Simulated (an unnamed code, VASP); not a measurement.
**One calculation of MgHgO2, two programs**

```
CELL_PARAMETERS angstrom
3.35363 0.00000 0.00000
0.00000 3.35363 0.00000
0.00000 0.00000 4.98859
ATOMIC_POSITIONS crystal
Mg 0.00000 0.00000 0.00000
O 0.00000 0.50000 0.20232
O 0.50000 0.00000 0.79768
Hg 0.50000 0.50000 0.50000
```

Alike in both runs: task single point; functional r2SCAN; k mesh 6 × 6 × 4; occupations fermi-dirac, width 0.02 eV; no spin polarisation.

|  | VASP | unnamed code |
| --- | --- | --- |
| version | VASP 6.6.1 | unnamed code |
| potentials or method | VASP PAW PBE potentials, release 64 (Mg, O, Hg) | plane waves, PAW |
| plane-wave cutoff (eV) | 520 | 500 |
| valence electrons in the cell | 26 | 42 |

VASP gave:

- pressure (GPa): 4.3
- rms of the force components (eV/Å): 0.086

Problem. Which values does the unnamed code return?

Solution. Pressure (GPa): 3.6; rms of the force components (eV/Å): 0.023.

VASP's potentials were made for PBE, not for r2SCAN. The functional is the same, so the differences come from potentials, cutoffs and numerics. VASP's potentials hold 26 valence electrons a cell and the unnamed code's 42, so a difference there can come from the potentials and not from the codes.

Spin-orbit coupling is off throughout.

Time and hardware:

- unnamed code: 5.6 s of wall time on 2 threads of an Arm Neoverse V1, started by `dft run input.yaml --threads 2 --pin off --max-ram 2764MiB --backend cpu --events-out ev --progress --plain --runs-dir out`.

Each time is that of a single run on a shared host, so it is rough. A run may also have computed things that aren't shown. The unnamed code was a development build. These times show the scale of the cost.
